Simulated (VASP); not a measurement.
Write the native input for VASP 6.6.1 that does the following.

```yaml
Task: single point
Functional: PBE
Potentials_or_basis: VASP PAW PBE potentials, release 64 (K_sv, Br)
Cutoff: 520 eV
k_mesh: 8 × 8 × 8
Occupations: gaussian, width 0.01 eV
Spin: no spin polarisation
Dipole_correction: no
Further_INCAR_settings: ALGO = Normal; EDIFF = 1e-06; NBANDS = 15
```

The structure of KBr lies in POSCAR:

```
KBr
1.0
    0.0000000000      3.3024865979      3.3024865979
    3.3024865979      0.0000000000      3.3024865979
    3.3024865979      3.3024865979      0.0000000000
K Br
1 1
Direct
    0.0000000000      0.0000000000      0.0000000000
    0.5000000000      0.5000000000      0.5000000000
```

One way to write it, as run:

INCAR

```
PREC = Accurate
ENCUT = 520
EDIFF = 1E-6
ISMEAR = 0
SIGMA = 0.01
LREAL = False
LASPH = True
NELM = 60
ALGO = Normal
ISIF = 2
LWAVE = False
LCHARG = True
GGA = PE
LELF = True
LVHAR = True
NBANDS = 15
```

KPOINTS

```
Automatic mesh
0
Gamma
  8 8 8
```

Potentials or basis: VASP PAW PBE potentials, release 64 (K_sv, Br).

Launch:

```sh
$ cat potpaw_PBE.64/K_sv/POTCAR potpaw_PBE.64/Br/POTCAR > POTCAR
$ mpirun -np 1 vasp_std > vasp.out
```

It gave:

```yaml
Pressure: 0.7 GPa
Band_gap_on_the_k_mesh: 4.43 eV
```

Wall time 32 s on 1 thread of Intel(R) Xeon(R) Platinum 8488C (Sapphire Rapids) (shared host), peak memory 0.21 GiB.
